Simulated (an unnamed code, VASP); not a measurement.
# AlAs in VASP and in the unnamed code

```
CELL_PARAMETERS angstrom
4.03816 0.00000 0.00000
-2.01908 3.49715 0.00000
0.00000 0.00000 18.41728
ATOMIC_POSITIONS crystal
Al 0.33333 0.66667 0.26924
Al 0.33333 0.66667 0.49993
As 0.66667 0.33333 0.24434
As 0.66667 0.33333 0.47502
```

Alike in both runs: task single point; functional PBE; dispersion D3(BJ); k mesh 9 × 9 × 1; occupations gaussian, width 0.05 eV; no spin polarisation.

|  | VASP | unnamed code |
| --- | --- | --- |
| version | VASP 6.6.1 | unnamed code |
| potentials or method | VASP PAW PBE potentials, release 64 (Al, As), cutoff 400 eV | scalar-relativistic, plane waves, PAW |
| valence electrons in the cell | 16 | 36 |

VASP gave:

- gap on the k mesh at the Fermi level (eV): 0.79
- least direct gap on the mesh (eV): 0.88
- rms of the force components (eV/Å): 0.030

Task: Which values does the unnamed code return?

Result: gap on the k mesh at the Fermi level (eV): 0.80; least direct gap on the mesh (eV): 0.89; rms of the force components (eV/Å): 0.026.

VASP's potentials hold 16 valence electrons a cell and the unnamed code's 36, so a difference there can come from the potentials and not from the codes.

Run times:

|  | VASP | unnamed code |
| --- | --- | --- |
| wall time | not given | 9.1 s |
| run on | 1 core | 1 thread |
| processor | Intel Xeon 6975P-C (Granite Rapids) | Arm Neoverse V2 |
| launch command | `mpirun -np 1 vasp_std > vasp.out` | `dft run input.yaml --threads 1 --pin off --max-ram 3072MiB --backend cpu --events-out ev --progress --plain --runs-dir out` |

Each time is that of a single run on a shared host, so it is rough. A time includes anything else that the run computed. The unnamed code was a development build. These times show the scale of the cost.
